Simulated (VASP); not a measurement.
# InGaAsP (an interface model) in VASP: single point with PBEsol

Aim: the single point of InGaAsP (an interface model) with PBEsol.

Everything below comes from runs of VASP 6.6.1. Logs are shortened: lines on timing, memory, paths and dates and some standing lists are left out, and cuts for length are marked.

### 1 The cell of the first run

The cell holds layers of an interface, 16 atoms: a = 4.151 Å, b = 6.802 Å, c = 14.004 Å, α = 90.00°, β = 90.00°, γ = 90.00°.

### 2 Single point, PBEsol

The input, INCAR:

```
PREC = Accurate
ENCUT = 400
EDIFF = 1E-6
ISMEAR = 0
SIGMA = 0.03
LREAL = F
LASPH = T
NELM = 120
ALGO = Normal
ISIF = 2
LWAVE = F
LCHARG = F
GGA = PS
NBANDS = 86
GGA_COMPAT = F
```

The input, KPOINTS:

```
Automatic mesh
0
Gamma
  6 4 2
```

The input, POSCAR:

```
InGaAsP
1.0
    4.1513782181      0.0000000000      0.0000000000
    0.0000000000      6.8022582851      0.0000000000
    0.0000000000      0.0000000000     14.0043917915
In P Ga As
4 4 4 4
Direct
    0.5000000000     -0.0093233159      0.0007107063
    1.0000000000      0.4881264034      0.0822341824
    1.0000000000     -0.0118735966      0.2597818894
    0.5000000000      0.4906766841      0.3413053656
    0.5000000000      0.6133155030     -0.0044451140
    1.0000000000      0.1127134868      0.0881435680
    1.0000000000      0.6127134868      0.2538725038
    0.5000000000      0.1133155030      0.3464611859
    0.5000000000      0.0061530161      0.5068819422
    1.0000000000      0.5075465423      0.5931490421
    1.0000000000      0.0075465423      0.7488670298
    0.5000000000      0.5061530161      0.8351341297
    0.5000000000      0.6372054173      0.5159091485
    1.0000000000      0.1362629471      0.5843119505
    1.0000000000      0.6362629471      0.7577041214
    0.5000000000      0.1372054173      0.8261069234
```

Potentials or basis: VASP PAW PBE potentials, release 64 (In_d, P, Ga_d, As).

Run with:

```sh
$ cat potpaw_PBE.64/In_d/POTCAR potpaw_PBE.64/P/POTCAR potpaw_PBE.64/Ga_d/POTCAR potpaw_PBE.64/As/POTCAR > POTCAR
$ mpirun -np 1 vasp_std > vasp.out
```

OUTCAR:

```text
PREC = Accurate
   ENCUT = 400
   EDIFF = 1E-6
   ISMEAR = 0
   LREAL = F
   LASPH = T
   NELM = 120
   ISIF = 2
   GGA = PS

 ion  position               nearest neighbor table
   1  0.500  0.991  0.001-   6 2.55   6 2.55   5 2.57  16 2.64
   2  0.000  0.488  0.082-   7 2.55   5 2.55   5 2.55   6 2.55
   3  0.000  0.988  0.260-   6 2.55   8 2.55   8 2.55   7 2.55
   4  0.500  0.491  0.341-   7 2.55   7 2.55   8 2.57  13 2.64
   5  0.500  0.613  0.996-  12 2.36   2 2.55   2 2.55   1 2.57
   6  0.000  0.113  0.088-   3 2.55   1 2.55   1 2.55   2 2.55
[... 8 lines left out ...]
  15  0.000  0.636  0.758-  10 2.47  12 2.50  12 2.50  11 2.53
  16  0.500  0.137  0.826-  11 2.50  11 2.50  12 2.51   1 2.64

  LATTYP: Found a simple orthorhombic cell.
 ALAT       =     4.1513782181
 B/A-ratio  =     1.6385542169
 C/A-ratio  =     3.3734319197

  Lattice vectors:

 A1 = (   4.1513782181,   0.0000000000,   0.0000000000)
 A2 = (   0.0000000000,   6.8022582851,   0.0000000000)
 A3 = (   0.0000000000,   0.0000000000,  14.0043917915)

Analysis of symmetry for initial positions (statically):
=====================================================================
 Subroutine PRICEL returns:
 Original cell was already a primitive cell.

 Routine SETGRP: Setting up the symmetry group for a
 simple orthorhombic supercell.

 Subroutine GETGRP returns: Found  4 space group operations
 (whereof  2 operations were pure point group operations)
 out of a pool of  8 trial point group operations.

The static configuration has the point symmetry C_1h.
 The point group associated with its full space group is C_2v.

Analysis of symmetry for dynamics (positions and initial velocities):
=====================================================================
 Subroutine PRICEL returns:
 Original cell was already a primitive cell.

 Routine SETGRP: Setting up the symmetry group for a
 simple orthorhombic supercell.

 Subroutine GETGRP returns: Found  4 space group operations
 (whereof  2 operations were pure point group operations)
 out of a pool of  8 trial point group operations.

The dynamic configuration has the point symmetry C_1h.
 The point group associated with its full space group is C_2v.

 Subroutine INISYM returns: Found  4 space group operations
 (whereof  2 operations are pure point group operations),
 and found     1 'primitive' translations

----------------------------------------------------------------------------------------
[... 126 lines left out ...]
   ISIF   =      2    stress and relaxation
   ISYM   =      2    0-nonsym 1-usesym 2-fastsym
   POTIM  = 0.5000    time-step for ionic-motion
   TEBEG  =    0.0;   TEEND  =   0.0 temperature during run
   PSTRESS=    0.0 pullay stress
   NELECT =     144.0000    total number of electrons
   NUPDOWN=      -1.0000    fix difference up-down
   EMIN   =  10.00;   EMAX   =-10.00  energy-range for DOS
   EFERMI =   0.00;   METHOD = LEGACY
   ISMEAR =     0;   SIGMA  =   0.03  broadening in eV -4-tet -1-fermi 0-gaus
   EFERMI_NEDOS =   21; number of points for ismear=-14 and -15
   IALGO  =     38    algorithm
   IMIX   =      4    mixing-type and parameters
     AMIX     =   0.40;   BMIX     =  1.00
     AMIX_MAG =   1.60;   BMIX_MAG =  1.00
  volume/ion in A,a.u.               =      24.72       166.80
  Fermi-wavevector in a.u.,A,eV,Ry     =   1.169030  2.209147 18.594155  1.366632
  Thomas-Fermi vector in A             =   2.305509
   LORBIT       =      0    0 simple, 1 ext, 2 COOP (PROOUT), +10 PAW based schemes
   GGA     = PS    functional components
   LHFCALC =     F    Hartree Fock is set to
   AEXX    =    0.0000 exact exchange contribution
   IVDW    =     0    specifies the selected vdW correction
   LEPSILON=     F    determine dielectric tensor
   LRPA    =     F    only Hartree local field effects (RPA)
 non-spin polarized calculation
 Gauss-broadening in eV      SIGMA  =   0.03
  energy-cutoff  :      400.00
  volume of cell :      395.47
 maximum number of plane-waves:      7212
 NGX is ok and might be reduce to    28
   NGX = 13   NGY = 23   NGZ = 45

 number of electron     143.9999980 magnetization

 Free energy of the ion-electron system (eV)
  ---------------------------------------------------
  ext. energy  EPLUGINS =         0.00000000
  ---------------------------------------------------
  free energy    TOTEN  =       -72.69869417 eV

  energy without entropy =      -72.69869417  energy(sigma->0) =      -72.69869417

 E-fermi :   4.3735     XC(G=0):  -9.4642

 val. band max:        4.2620557162   @ k =   0.0000   0.0000   0.0000
 cond. band min:       4.4848885837   @ k =   0.0000   0.0000   0.0000
 fundamental gap:      0.2228328675
 Fermi energy:         4.3734537834

 k-point     1 :       0.0000    0.0000    0.0000
  band No.  band energies     occupation
      1     -10.5318      2.00000
      2     -10.5240      2.00000
      3     -10.4926      2.00000
      4     -10.4864      2.00000
      5     -10.4722      2.00000
      6     -10.4497      2.00000
[... 2077 lines left out ...]
     83       7.7716      0.00000
     84       7.7736      0.00000
 [bands above 84 left out]

------------------------ aborting loop because EDIFF is reached ----------------------------------------

  FORCE on cell =-STRESS in cart. coord.  units (eV):
  Direction    XX          YY          ZZ          XY          YZ          ZX
  --------------------------------------------------------------------------------------
  -------------------------------------------------------------------------------------
  Total       -6.2256286     -6.7146067     -1.5629951      0.0000000      0.0000000      0.0000000
  in kB      -25.2222668    -27.2032935     -6.3322569      0.0000000      0.0000000      0.0000000
  external PRESSURE =     -19.5859391 kB  Pullay stress =       0.0000000 kB

 VOLUME and BASIS-vectors are now :
 -----------------------------------------------------------------------------
  energy-cutoff  :      400.00
  volume of cell :      395.47
      direct lattice vectors                 reciprocal lattice vectors
     4.151378218  0.000000000  0.000000000     0.240883858  0.000000000  0.000000000
     0.000000000  6.802258285  0.000000000     0.000000000  0.147010001  0.000000000
     0.000000000  0.000000000 14.004391791     0.000000000  0.000000000  0.071406171

 POSITION                                       TOTAL-FORCE (eV/Angst)
 -----------------------------------------------------------------------------------
      2.07569      6.73884      0.00995         0.000000     -0.001725      0.006621
      0.00000      3.32036      1.15164         0.000000     -0.000224     -0.000565
      0.00000      6.72149      3.63809         0.000000     -0.000224      0.000565
      2.07569      3.33771      4.77977         0.000000     -0.001725     -0.006621
      2.07569      4.17193     13.94214         0.000000     -0.002995     -0.007017
      0.00000      0.76671      1.23440         0.000000      0.000080      0.000978
[... 8 lines left out ...]
      0.00000      4.32802     10.61119         0.000000      0.001932     -0.002005
      2.07569      0.93331     11.56913         0.000000     -0.002552     -0.002389
 -----------------------------------------------------------------------------------
    total drift:                                0.000000     -0.000995      0.000045

  FREE ENERGIE OF THE ION-ELECTRON SYSTEM (eV)
  ---------------------------------------------------
  free  energy   TOTEN  =       -72.6986941750 eV

  energy  without entropy=      -72.6986941743  energy(sigma->0) =      -72.69869417
```

stdout:

```text
POSCAR found type information on POSCAR InP GaAs
 POSCAR found :  4 types and      16 ions
 scaLAPACK will be used
 -----------------------------------------------------------------------------
|                                                                             |
|                                                                             |
|     You enforced a specific xc type in the INCAR file but a different       |
|     I HOPE YOU KNOW WHAT YOU ARE DOING!                                     |
|                                                                             |
 -----------------------------------------------------------------------------

 LDA part: xc-table for (Slater+PW92), standard interpolation
 POSCAR, INCAR and KPOINTS ok, starting setup
 FFT: planning ... GRIDC
 FFT: planning ... GRID_SOFT
 FFT: planning ... GRID
 WAVECAR not read
 entering main loop
```

Wall time 28 min (1 thread of Intel Xeon 8259CL, shared host); peak memory 0.65 GiB.

Results:

```yaml
Free_energy: -72.6987 eV
Pressure: -2.0 GPa
Largest_force: 0.017 eV/Å
Band_gap_on_the_k_mesh: 0.22 eV
```

Forces in eV/Å, atoms in the order of the input:
```
In   0.000 -0.002  0.007
In   0.000  0.000 -0.001
In   0.000  0.000  0.001
In   0.000 -0.002 -0.007
P    0.000 -0.003 -0.007
P    0.000  0.000  0.001
P    0.000  0.000 -0.001
P    0.000 -0.003  0.007
Ga   0.000  0.003 -0.017
Ga   0.000  0.002 -0.003
Ga   0.000  0.002  0.003
Ga   0.000  0.003  0.017
As   0.000 -0.003  0.002
As   0.000  0.002  0.002
As   0.000  0.002 -0.002
As   0.000 -0.003 -0.002
```

Levels at points of the mesh, in eV from the valence-band top:
```tsv
k point	band 70	band 71	band 72	band 73	band 74	band 75
(0.00, 0.00, 0.00)	-0.22	-0.09	0.00	0.22	0.82	1.21
(0.50, 0.00, 0.00)	-1.95	-1.06	-1.05	1.59	1.59	2.25
(0.00, 0.50, 0.00)	-0.70	-0.55	-0.55	1.18	1.18	1.41
(0.50, 0.50, 0.00)	-1.79	-1.63	-1.63	1.33	1.33	1.38
(0.00, 0.00, 0.50)	-0.35	-0.32	-0.27	1.09	1.29	1.38
(0.50, 0.00, 0.50)	-1.66	-1.53	-1.53	2.42	2.49	2.50
(0.00, 0.50, 0.50)	-1.03	-0.90	-0.90	1.27	1.27	1.59
(0.50, 0.50, 0.50)	-1.73	-1.71	-1.71	1.65	1.65	1.75
```

Caveat: the PAW data sets were made with another functional, which shifts forces and pressure a little; spin-orbit coupling is left out, which moves the levels of the heavy elements.
